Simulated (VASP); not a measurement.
VN2: single point with PBE

VN2:

```
CELL_PARAMETERS angstrom
-2.15075 2.15075 2.49135
2.15075 -2.15075 2.49135
2.15075 2.15075 -2.49135
ATOMIC_POSITIONS crystal
V 0.11510 0.61510 0.73020
V 0.75000 0.75000 0.00000
N 0.25000 0.25000 0.00000
N 0.61510 0.88490 0.50000
N 0.88490 0.38490 0.26980
N 0.38490 0.11510 0.50000
```

```
Program                : VASP 6.6.1
Task                   : single point
Functional             : PBE
Potentials or basis    : VASP PAW PBE potentials, release 64 (V_sv, N)
Cutoff                 : 520 eV
k mesh                 : 12 × 12 × 12
Occupations            : gaussian, width 0.1 eV
Spin                   : no spin polarisation
Dipole correction      : no
Further INCAR settings : ALGO = Normal; EDIFF = 1e-06; NBANDS = 32
```

```
Pressure               : 70.0 GPa
Largest force          : 19.569 eV/Å
Band gap on the k mesh : zero (bands 23 and 24 overlap by 0.98 eV)
```

Forces on the atoms (eV/Å):
```
V    13.621  13.621   0.000
V     0.862   0.862   0.000
N    -1.927  -1.927   0.000
N     2.507  -1.226   0.082
N   -13.837 -13.837   0.000
N    -1.226   2.507  -0.082
```

Stress tensor (GPa, compression positive):
```
 91.39  53.02 -29.42
 53.02  91.39  29.42
-29.42  29.42  27.28
```

Levels at points of the mesh, in eV from the Fermi level:
```tsv
k point	band 20	band 21	band 22	band 23	band 24	band 25	band 26	band 27
(0.00, 0.00, 0.00)	-2.37	-1.56	-0.80	-0.75	1.15	1.43	1.96	2.32
(0.50, 0.00, 0.00)	-2.30	-1.27	-0.69	-0.31	0.17	1.03	1.33	1.91
(0.00, 0.50, 0.00)	-2.45	-1.84	-0.78	-0.05	0.13	0.83	1.69	1.94
(0.50, 0.50, 0.00)	-2.56	-1.38	-0.38	-0.33	1.05	1.07	1.50	1.73
(0.00, 0.00, 0.50)	-1.95	-1.82	-1.42	-0.76	-0.34	0.12	1.32	2.22
(0.50, 0.50, 0.50)	-1.96	-1.70	-0.82	-0.38	0.10	0.17	0.88	1.49
```

It took 6.4 min on 1 thread of Intel(R) Xeon(R) 6975P-C (Granite Rapids) (shared host), peak memory 0.59 GiB.

Caveat: atoms lie so close that the PAW spheres overlap strongly, which falsifies energies and pressures; the stress differs along the axes, from 27 to 91 GPa; the run has no spin polarisation; forces of over 1 eV/Å act on the atoms, so gaps and moduli don't describe the material at rest. With open d or f shells a metallic result of PBE can be an artefact of self-interaction; +U or a hybrid may open a gap.
